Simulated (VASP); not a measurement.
Here is a VASP 6.6.1 calculation.

File INCAR:

```
SYSTEM = LaS
PREC = Accurate
ENCUT = 500
EDIFF = 1E-6
ISMEAR = 0
SIGMA = 0.05
LREAL = .False.
LASPH = .True.
NELM = 200
ALGO = Normal
ISIF = 2
LWAVE = .False.
LCHARG = .True.
LELF = .True.
LVHAR = .True.
NBANDS = 16
GGA_COMPAT = .False.
LMAXMIX = 6
```

The input KPOINTS:

```
regular mesh
0
Gamma
  12 12 12
  0 0 0
```

Contents of POSCAR:

```
LaS
1.0
    3.3531669135      0.0000000000      0.0000000000
    0.0000000000      3.3531669135      0.0000000000
    0.0000000000      0.0000000000      3.3531669135
La S
1 1
Direct
    0.0000000000      0.0000000000      0.0000000000
    0.5000000000      0.5000000000      0.5000000000
```

Potentials or basis: VASP PAW LDA potentials, release 64 (La, S).

Run with:

```console
$ cat potpaw_LDA.64/La/POTCAR potpaw_LDA.64/S/POTCAR > POTCAR
$ mpirun -np 1 vasp_std > vasp.out
```

(1) Predict the pressure.

(2) Estimate the band gap on the k mesh.

## Answers

(1) 14.9 GPa.

(2) zero (an odd number of electrons rules out a gap without spin polarisation).

Caveat: the cell stands under pressure; spin-orbit coupling is left out, which moves the levels of the heavy elements; an odd number of electrons without spin polarisation forces a metal; a magnetic or distorted state may lie lower.

Timing: the LDA single point behind this (2 atoms in its input) took 21 s on one MPI rank of Intel Xeon 8481C. The host was shared, so the time is rough.
